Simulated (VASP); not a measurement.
# TeWSe: single point with PBEsol+D3(BJ)

The system is TeWSe, a slab with vacuum.

```
Se W Te
1.0
     3.36832    0.00000    0.00000
    -1.68416    2.91705    0.00000
     0.00000    0.00000   25.02000
Se W Te
1 1 1
Direct
  0.00000 0.00000 0.55239
  0.66667 0.33333 0.61693
  0.00000 0.00000 0.69152
```

```yaml
Program: VASP 6.6.1
Task: single point
Functional: PBEsol
Dispersion: D3(BJ)
Potentials_or_basis: VASP PAW PBE potentials, release 64 (Se, W_sv, Te)
Cutoff: 400 eV
k_mesh: 12 × 12 × 1
Occupations: gaussian, width 0.04 eV
Spin: no spin polarisation
Dipole_correction: yes
Further_INCAR_settings: ALGO = Normal; EDIFF = 1e-06; NBANDS = 20; NELMDL = -8
```

- Largest force: 0.135 eV/Å
- Band gap on the k mesh: 1.53 eV
- Dispersion energy per atom: -0.323 eV

Forces in eV/Å, atoms in the order of the input:
```
Se   0.000  0.000 -0.135
W    0.000  0.000  0.047
Te   0.000  0.000  0.088
```

Levels at points of the mesh, in eV from the valence-band top:
| k point | band 9 | band 10 | band 11 | band 12 | band 13 | band 14 | band 15 | band 16 | band 17 | band 18 |
| --- | --- | --- | --- | --- | --- | --- | --- | --- | --- | --- |
| (0.00, 0.00, 0.00) | -2.18 | -2.18 | -0.77 | -0.77 | -0.27 | 3.06 | 3.06 | 3.93 | 3.93 | 4.02 |
| (0.50, 0.00, 0.00) | -3.90 | -2.74 | -1.98 | -0.92 | -0.45 | 2.31 | 2.40 | 3.37 | 4.22 | 4.42 |

Wall time 2.1 min on 1 thread of Intel Xeon 8481C, on a shared host, peak memory 0.34 GiB.

Caveat: the PAW data sets were made with another functional, which shifts forces and pressure a little; spin-orbit coupling is left out, which moves the levels of the heavy elements.
